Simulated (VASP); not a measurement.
Write the native input for VASP 6.6.1 that does the following.

```
Task                   : electric field gradients
Functional             : LDA
Potentials or basis    : VASP PAW LDA potentials, release 64 (Sn_d, Se)
Cutoff                 : 400 eV
k mesh                 : 9 × 9 × 9
Occupations            : fermi-dirac, width 0.02 eV
Spin                   : no spin polarisation
Dipole correction      : no
Further INCAR settings : ALGO = Normal; EDIFF = 1e-08; NBANDS = 17
```

The structure of SnSe lies in POSCAR:

```
SnSe
1.0
    0.0000000000      3.1003000000      3.0100000000
    3.1003000000      0.0000000000      3.0100000000
    3.1003000000      3.1003000000      0.0000000000
Sn Se
1 1
Direct
    0.0000000000      0.0000000000      0.0000000000
    0.5000000000      0.5000000000      0.5000000000
```

This cell differs from its parent crystal: equal xx and yy strain of +3 %.

One way to write it, as run:

INCAR

```
SYSTEM = SnSe
ALGO = Normal
EDIFF = 1E-8
ENCUT = 400
GGA_COMPAT = .FALSE.
ISIF = 2
ISMEAR = -1
LASPH = .TRUE.
LCHARG = .FALSE.
LEFG = .TRUE.
LREAL = .FALSE.
LWAVE = .FALSE.
NBANDS = 17
NELM = 120
PREC = Accurate
SIGMA = 0.02
```

KPOINTS

```
k-points
0
G
  9 9 9
  0 0 0
```

Potentials or basis: VASP PAW LDA potentials, release 64 (Sn_d, Se).

The run is started by

```bash
$ cat potpaw_LDA.64/Sn_d/POTCAR potpaw_LDA.64/Se/POTCAR > POTCAR
$ mpirun -np 1 vasp_std > vasp.out
```

It gave:

- Pressure: -5.5 GPa
- Band gap on the k mesh: 0.59 eV (least direct gap 0.63 eV)
- Largest electric field gradient by atom: Sn -41.4; Se -3.6 V/Å²

Caveat: the cell differs from its parent crystal (equal xx and yy strain of +3 %); the cell stands under tension; semilocal functionals underestimate gaps, and a narrow one can read as zero; without QUAD_EFG the Cq values of the log hold for a quadrupole moment of 1 mb, not for the nuclei; spin-orbit coupling is left out, which moves the levels of the heavy elements.

Run time: 56 s on 1 thread of Intel Xeon 8481C, with other jobs on the host, peak memory 0.17 GiB.
